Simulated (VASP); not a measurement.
# Rh (P6/mmm) in VASP: further runs

Runs on Rh. Level: PBE. Tasks: single point.

All numbers are computed with VASP 6.6.1; they aren't measurements. Logs are shortened: lines on timing, memory, paths and dates and some standing lists are left out, and cuts for length are marked.

**1. The cell of the first run**

Symmetry: P6/mmm, No. 191, hexagonal system. The conventional cell has a = 4.322 Å, b = 4.322 Å, c = 2.682 Å, α = 90.00°, β = 90.00°, γ = 120.00°. Rh (site symmetry 6/mmm) has 14 Rh at 2.68 to 2.83 Å within 3.5 Å. Rh (site symmetry -6m2) has 11 Rh at 2.50 to 2.83 Å within 3.3 Å.

This isn't the form of Rh at room conditions, which is fcc.

**2. Single point, PBE**

File INCAR:

```
PREC = Accurate
ENCUT = 520
EDIFF = 1E-6
ISMEAR = 0
SIGMA = 0.1
LREAL = False
LASPH = True
NELM = 100
ALGO = Normal
ISIF = 2
LWAVE = False
LCHARG = False
GGA = PE
NBANDS = 30
```

File KPOINTS:

```
regular mesh
0
Gamma
  6 6 6
```

File POSCAR:

```
Rh
1.0
    4.3218464453      0.0000000000      0.0000000000
   -2.1609232226      3.7428288129      0.0000000000
    0.0000000000      0.0000000000      2.6821076263
Rh
3
Direct
    0.0000000000      0.0000000000      0.0000000000
    0.3333333333      0.6666666667      0.5000000000
    0.6666666667      0.3333333333      0.5000000000
```

Potentials or basis: VASP PAW PBE potentials, release 64 (Rh_pv).

Run with:

```sh
$ cat potpaw_PBE.64/Rh_pv/POTCAR > POTCAR
$ mpirun -np 1 vasp_std > vasp.out
```

OUTCAR:

```text
PREC = Accurate
   ENCUT = 520
   EDIFF = 1E-6
   ISMEAR = 0
   LREAL = False
   LASPH = True
   NELM = 100
   ISIF = 2
   GGA = PE

 ion  position               nearest neighbor table
   1  0.000  0.000  0.000-   2 2.83   3 2.83   2 2.83   3 2.83   2 2.83   2 2.83   3 2.83   3 2.83
                             3 2.83   3 2.83   2 2.83   2 2.83
   2  0.333  0.667  0.500-   3 2.50   3 2.50   3 2.50   1 2.83   1 2.83   1 2.83   1 2.83   1 2.83
                             1 2.83
   3  0.667  0.333  0.500-   2 2.50   2 2.50   2 2.50   1 2.83   1 2.83   1 2.83   1 2.83   1 2.83
                             1 2.83

  LATTYP: Found a hexagonal cell.
 ALAT       =     4.3218464453
 C/A-ratio  =     0.6205929943

  Lattice vectors:

 A1 = (   4.3218464453,   0.0000000000,   0.0000000000)
 A2 = (  -2.1609232226,   3.7428288129,   0.0000000000)
 A3 = (   0.0000000000,   0.0000000000,   2.6821076263)

Analysis of symmetry for initial positions (statically):
=====================================================================
 Subroutine PRICEL returns:
 Original cell was already a primitive cell.

 Routine SETGRP: Setting up the symmetry group for a
 hexagonal supercell.

 Subroutine GETGRP returns: Found 24 space group operations
 (whereof 24 operations were pure point group operations)
 out of a pool of 24 trial point group operations.

The static configuration has the point symmetry D_6h.

Analysis of symmetry for dynamics (positions and initial velocities):
=====================================================================
 Subroutine PRICEL returns:
 Original cell was already a primitive cell.

 Routine SETGRP: Setting up the symmetry group for a
 hexagonal supercell.

 Subroutine GETGRP returns: Found 24 space group operations
 (whereof 24 operations were pure point group operations)
 out of a pool of 24 trial point group operations.

The dynamic configuration has the point symmetry D_6h.

 Subroutine INISYM returns: Found 24 space group operations
 (whereof 24 operations are pure point group operations),
 and found     1 'primitive' translations

----------------------------------------------------------------------------------------

                                     Primitive cell

  volume of cell :      43.3856

  direct lattice vectors                    reciprocal lattice vectors
     4.321846445  0.000000000  0.000000000     0.231382584  0.133588797  0.000000000
    -2.160923223  3.742828813  0.000000000     0.000000000  0.267177595  0.000000000
     0.000000000  0.000000000  2.682107626     0.000000000  0.000000000  0.372841116

  length of vectors
     4.321846445  4.321846445  2.682107626     0.267177595  0.267177595  0.372841116

  position of ions in fractional coordinates (direct lattice)
     0.000000000  0.000000000  0.000000000
     0.333333333  0.666666667  0.500000000
     0.666666667  0.333333333  0.500000000

  ion indices of the primitive-cell ions
   primitive index   ion index
                 1           1
                 2           2
                 3           3

----------------------------------------------------------------------------------------

 KPOINTS: regular mesh

Automatic generation of k-mesh.
 Grid dimensions read from file:
 generate k-points for:    6    6    6

 Generating k-lattice:

  Cartesian coordinates                     Fractional coordinates (reciprocal lattice)
     0.038563764  0.022264800  0.000000000     0.166666667 -0.000000000  0.000000000
     0.000000000  0.044529599  0.000000000     0.000000000  0.166666667  0.000000000
     0.000000000  0.000000000  0.062140186     0.000000000  0.000000000  0.166666667

  Length of vectors
     0.044529599  0.044529599  0.062140186

  Shift w.r.t. Gamma in fractional coordinates (k-lattice)
     0.000000000  0.000000000  0.000000000

 Subroutine IBZKPT returns following result:
 ===========================================

 Found     28 irreducible k-points:

 Following reciprocal coordinates:
            Coordinates               Weight
  0.000000  0.000000  0.000000      1.000000
  0.166667  0.000000  0.000000      6.000000
  0.333333  0.000000  0.000000      6.000000
  0.500000  0.000000  0.000000      3.000000
  0.166667  0.166667  0.000000      6.000000
  0.333333  0.166667  0.000000     12.000000
[... 16 lines left out ...]
  0.166667  0.000000  0.500000      6.000000
  0.333333  0.000000  0.500000      6.000000
 [... further k-points ...]
   k-points           NKPTS =     28   k-points in BZ     NKDIM =     28   number of bands    NBANDS=     30
   number of dos      NEDOS =    301   number of ions     NIONS =      3
   total plane-waves  NPLWV =  20480
   dimension x,y,z NGX =    32 NGY =   32 NGZ =   20
   dimension x,y,z NGXF=    64 NGYF=   64 NGZF=   40
   ions per type =               3
   NGX,Y,Z   is equivalent  to a cutoff of  12.31, 12.31, 12.40 a.u.
   NGXF,Y,Z  is equivalent  to a cutoff of  24.62, 24.62, 24.79 a.u.
 SYSTEM =  unknown system
   PREC   = accura    normal or accurate (medium, high low for compatibility)
   ISTART =      0    job   : 0-new  1-cont  2-samecut
   ICHARG =      2    charge: 1-file 2-atom 10-const
   ISPIN  =      1    spin polarized calculation?
   LNONCOLLINEAR =      F non collinear calculations
   LSORBIT =      F    spin-orbit coupling
   LASPH  =      T    aspherical Exc in radial PAW
   ENCUT  =  520.0 eV  38.22 Ry    6.18 a.u.   8.04  8.04  4.99*2*pi/ulx,y,z
   NELM   =    100;   NELMIN=  2; NELMDL= -5     # of ELM steps
   EDIFF  = 0.1E-05   stopping-criterion for ELM
   LREAL  =      F    real-space projection
   EDIFFG = 0.1E-04   stopping-criterion for IOM
   NSW    =      0    number of steps for IOM
   IBRION =     -1    ionic relax: 0-MD 1-quasi-New 2-CG
   NFREE  =      0    steps in history (QN), initial steepest desc. (CG)
   ISIF   =      2    stress and relaxation
   ISYM   =      2    0-nonsym 1-usesym 2-fastsym
   POTIM  = 0.5000    time-step for ionic-motion
   TEBEG  =    0.0;   TEEND  =   0.0 temperature during run
   PSTRESS=    0.0 pullay stress
   NELECT =      45.0000    total number of electrons
   NUPDOWN=      -1.0000    fix difference up-down
   EMIN   =  10.00;   EMAX   =-10.00  energy-range for DOS
   EFERMI =   0.00;   METHOD = LEGACY
   ISMEAR =     0;   SIGMA  =   0.10  broadening in eV -4-tet -1-fermi 0-gaus
   EFERMI_NEDOS =   21; number of points for ismear=-14 and -15
   IALGO  =     38    algorithm
   IMIX   =      4    mixing-type and parameters
     AMIX     =   0.40;   BMIX     =  1.00
     AMIX_MAG =   1.60;   BMIX_MAG =  1.00
  volume/ion in A,a.u.               =      14.46        97.59
  Fermi-wavevector in a.u.,A,eV,Ry     =   1.657158  3.131574 37.363933  2.746172
  Thomas-Fermi vector in A             =   2.744959
   LORBIT       =      0    0 simple, 1 ext, 2 COOP (PROOUT), +10 PAW based schemes
   GGA     = PE    functional components
   LHFCALC =     F    Hartree Fock is set to
   AEXX    =    0.0000 exact exchange contribution
   IVDW    =     0    specifies the selected vdW correction
   LEPSILON=     F    determine dielectric tensor
   LRPA    =     F    only Hartree local field effects (RPA)
 non-spin polarized calculation
 Gauss-broadening in eV      SIGMA  =   0.10
  energy-cutoff  :      520.00
  volume of cell :       43.39
 maximum number of plane-waves:      1185
   NGX = 17   NGY = 17   NGZ =  9

 number of electron      44.9999997 magnetization

 Free energy of the ion-electron system (eV)
  ---------------------------------------------------
  ext. energy  EPLUGINS =         0.00000000
  ---------------------------------------------------
  free energy    TOTEN  =       -21.04185478 eV

  energy without entropy =      -21.00953308  energy(sigma->0) =      -21.02569393

 E-fermi :  10.9985     XC(G=0): -13.6904

 val. band max:       10.9921572715   @ k =   0.3333   0.1667   0.1667
 cond. band min:      11.0134129489   @ k =   0.3333   0.1667   0.0000
 fundamental gap:      0.0212556774
 Fermi energy:        10.9985111133

 k-point     1 :       0.0000    0.0000    0.0000
  band No.  band energies     occupation
      1     -35.9428      2.00000
      2     -35.9428      2.00000
      3     -35.5732      2.00000
      4     -35.5732      2.00000
      5     -35.3259      2.00000
      6     -35.2562      2.00000
[... 22 lines left out ...]
     29      19.3810      0.00000
     30      20.1061      0.00000

 k-point     2 :       0.1667    0.0000    0.0000
  band No.  band energies     occupation
      1     -35.9716      2.00000
      2     -35.9332      2.00000
      3     -35.5319      2.00000
      4     -35.5298      2.00000
      5     -35.3142      2.00000
      6     -35.3110      2.00000
[... 22 lines left out ...]
     29      21.4986      0.00000
     30      22.0941      0.00000

 k-point     3 :       0.3333    0.0000    0.0000
  band No.  band energies     occupation
      1     -36.0184      2.00000
      2     -35.8778      2.00000
      3     -35.5046      2.00000
      4     -35.4474      2.00000
      5     -35.3948      2.00000
      6     -35.3041      2.00000
[... 22 lines left out ...]
     29      23.9462      0.00000
     30      24.6218      0.00000

 k-point     4 :       0.5000    0.0000    0.0000
  band No.  band energies     occupation
      1     -36.0384      2.00000
      2     -35.8116      2.00000
      3     -35.5891      2.00000
      4     -35.3780      2.00000
      5     -35.3680      2.00000
      6     -35.3626      2.00000
[... 616 lines left out ...]
     29      21.3680      0.00000
     30      22.3174      0.00000

 k-point    23 :       0.1667    0.0000    0.5000
  band No.  band energies     occupation
      1     -35.9089      2.00000
      2     -35.8763      2.00000
      3     -35.6673      2.00000
      4     -35.6599      2.00000
      5     -35.5240      2.00000
      6     -35.3868      2.00000
[... 22 lines left out ...]
     29      21.2223      0.00000
     30      21.5985      0.00000

 k-point    24 :       0.3333    0.0000    0.5000
  band No.  band energies     occupation
      1     -35.9296      2.00000
      2     -35.8578      2.00000
      3     -35.6775      2.00000
      4     -35.6331      2.00000
      5     -35.5483      2.00000
      6     -35.4328      2.00000
[... 22 lines left out ...]
     29      20.9033      0.00000
     30      21.0956      0.00000

 [... further k-points ...]

------------------------ aborting loop because EDIFF is reached ----------------------------------------

  FORCE on cell =-STRESS in cart. coord.  units (eV):
  Direction    XX          YY          ZZ          XY          YZ          ZX
  --------------------------------------------------------------------------------------
  -------------------------------------------------------------------------------------
  Total       -0.0039309     -0.0039309      0.0207050     -0.0000000     -0.0000000      0.0000000
  in kB       -0.1451622     -0.1451622      0.7646101     -0.0000000     -0.0000000      0.0000000
  external PRESSURE =       0.1580952 kB  Pullay stress =       0.0000000 kB

 VOLUME and BASIS-vectors are now :
 -----------------------------------------------------------------------------
  energy-cutoff  :      520.00
  volume of cell :       43.39
      direct lattice vectors                 reciprocal lattice vectors
     4.321846445  0.000000000  0.000000000     0.231382584  0.133588797  0.000000000
    -2.160923223  3.742828813  0.000000000     0.000000000  0.267177595  0.000000000
     0.000000000  0.000000000  2.682107626     0.000000000  0.000000000  0.372841116

 POSITION                                       TOTAL-FORCE (eV/Angst)
 -----------------------------------------------------------------------------------
      0.00000      0.00000      0.00000         0.000000      0.000000      0.000000
     -0.00000      2.49522      1.34105        -0.000000     -0.000000     -0.000000
      2.16092      1.24761      1.34105         0.000000      0.000000      0.000000
 -----------------------------------------------------------------------------------
    total drift:                               -0.000000      0.000000      0.000000

  FREE ENERGIE OF THE ION-ELECTRON SYSTEM (eV)
  ---------------------------------------------------
  free  energy   TOTEN  =       -21.0418547825 eV

  energy  without entropy=      -21.0095330849  energy(sigma->0) =      -21.02569393
```

Wall time 11 s (1 thread of Intel Xeon 6975P-C (Granite Rapids), shared host); peak memory 0.16 GiB.

What came out:

| Item | Value |
| --- | --- |
| Free energy | -21.0419 eV |
| Pressure | 0.0 GPa |
| Band gap on the k mesh | zero (an odd number of electrons rules out a gap without spin polarisation) |

Stress tensor (GPa, compression positive):
```
-0.01  0.00  0.00
 0.00 -0.01  0.00
 0.00  0.00  0.08
```

Caveat: the k points lie up to 0.39 Å⁻¹ apart, too coarse for converged energies and pressures of a metal.

(Continued in part 2 of 2.)

The gap in the log of VASP goes by the Fermi energy; the results here count the filled bands.